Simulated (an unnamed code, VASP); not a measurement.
**One calculation of SrTe, two programs**

```xyz
2
Lattice="0.0000 3.7248 3.7248 3.7248 0.0000 3.7248 3.7248 3.7248 0.0000" Properties=species:S:1:pos:R:3 pbc="T T T"
Sr    0.0000    0.0000    0.0000
Te    1.8624    1.8624    1.8624
```

Alike in both runs: task single point; functional PBE; k mesh 6 × 6 × 6; occupations fermi-dirac, width 0.02 eV; no spin polarisation.

|  | VASP | unnamed code |
| --- | --- | --- |
| version | VASP 6.6.1 | unnamed code |
| potentials or method | VASP PAW PBE potentials, release 64 (Sr_sv, Te) | plane waves, PAW |
| plane-wave cutoff (eV) | 500 | 420 |
| valence electrons in the cell | 16 | 26 |

```tsv
	VASP	unnamed code	unnamed code less VASP
gap on the k mesh at the Fermi level (eV)	2.77	2.77	-0.001
pressure (GPa)	0.2	0.2	-0.06
```

VASP's potentials hold 16 valence electrons a cell and the unnamed code's 26, so a difference there can come from the potentials and not from the codes.

Spin-orbit coupling is off throughout.

Cost of the runs:

- unnamed code: 1.3 s of wall time on 4 threads of an Arm Neoverse V1, started by `dft run input.yaml --threads 4 --pin off --max-ram 4608MiB --backend cpu --events-out ev --progress --plain --runs-dir out`.

Each time is that of a single run on a host shared with other jobs, which can slow it. A time includes anything else that the run computed. The unnamed code was a development build. These times show the scale of the cost.
